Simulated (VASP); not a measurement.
Set up this calculation in VASP 6.6.1, as the native input.

* Task: single point
* Functional: PBEsol
* Potentials or basis: VASP PAW PBE potentials, release 64 (W_sv, C_h)
* Cutoff: 1300 eV
* k mesh: 18 × 18 × 16
* Occupations: gaussian, width 0.15 eV
* Spin: no spin polarisation
* Dipole correction: no
* Further INCAR settings: ALGO = Normal; EDIFF = 1e-06; NBANDS = 16

The structure of WC lies in POSCAR:

```
WC
1.0
    2.9005014360      0.0000000000      0.0000000000
   -1.4502507180      2.5119079273      0.0000000000
    0.0000000000      0.0000000000      2.7158400000
W C
1 1
Direct
    0.0000000000      0.0000000000      0.0000000000
    0.6666666667      0.3333333333      0.5000000000
```

This cell differs from its parent crystal: strain +0.000 along x and y, -0.040 along z.

The input as run:

INCAR

```
  PREC = Accurate
  ENCUT = 1300
  EDIFF = 1E-6
  ISMEAR = 0
  SIGMA = 0.15
  LREAL = False
  LASPH = True
  NELM = 120
  ALGO = Normal
  ISIF = 2
  LWAVE = False
  LCHARG = False
  GGA = PS
  NBANDS = 16
  GGA_COMPAT = False
```

KPOINTS

```
Automatic mesh
0
Gamma
  18 18 16
```

Potentials or basis: VASP PAW PBE potentials, release 64 (W_sv, C_h).

The run is started by

```console
$ cat potpaw_PBE.64/W_sv/POTCAR potpaw_PBE.64/C_h/POTCAR > POTCAR
$ mpirun -np 1 vasp_std > vasp.out
```

Results of the run:

| Property | Result |
| --- | --- |
| Pressure | 21.3 GPa |
| Band gap on the k mesh | zero (bands 9 and 10 overlap by 1.53 eV) |

Caveat: the cell differs from its parent crystal (strain +0.000 along x and y, -0.040 along z); the stress differs along the axes, from 9 to 45 GPa; the PAW data sets were made with another functional, which shifts forces and pressure a little; spin-orbit coupling is left out, which moves the levels of the heavy elements.

Wall time 5.6 min on 1 thread of AMD EPYC 7R13 Processor (Zen 3) (shared host), peak memory 0.5 GiB.
